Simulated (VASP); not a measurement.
Na2S:

```
CELL_PARAMETERS angstrom
0.00000 3.25543 3.43123
3.25543 0.00000 3.43123
3.25543 3.25543 0.00000
ATOMIC_POSITIONS crystal
S 0.00000 0.00000 0.00000
Na 0.25000 0.25000 0.25000
Na 0.75000 0.75000 0.75000
```

This cell differs from its parent crystal: uniaxial z strain +5.4%.

Base run:

* Program: VASP 6.6.1
* Functional: PBE
* Potentials or basis: VASP PAW PBE potentials, release 64 (S, Na_pv)
* Cutoff: 520 eV
* k mesh: 8 × 8 × 8
* Occupations: fermi-dirac, width 0.02 eV
* Spin: no spin polarisation

Its results: band gap on the k mesh 2.32 eV, direct; pressure -0.7 GPa.

**Question.** The run is repeated on the same cell with these changes: functional from PBE to r2SCAN; occupations from fermi-dirac, width 0.02 eV to gaussian, width 0.01 eV. What comes out?

**Answer.** Band gap on the k mesh 2.88 eV, indirect (the least direct gap lies 0.6 meV higher); pressure -1.6 GPa.

Caveats: the PAW data sets were made with another functional, which shifts forces and pressure a little (some runs).

A k mesh can miss the band edges.

Wall-clock times with 3 atoms in the input: PBE single point, 63 s; r2SCAN single point, 3.2 min. They ran on one MPI rank of Intel Xeon Platinum 8375C (Ice Lake). Launch command: `mpirun -np 1 vasp_std > vasp.out`. Each time covers all that its run computed. The hosts were shared with other jobs.
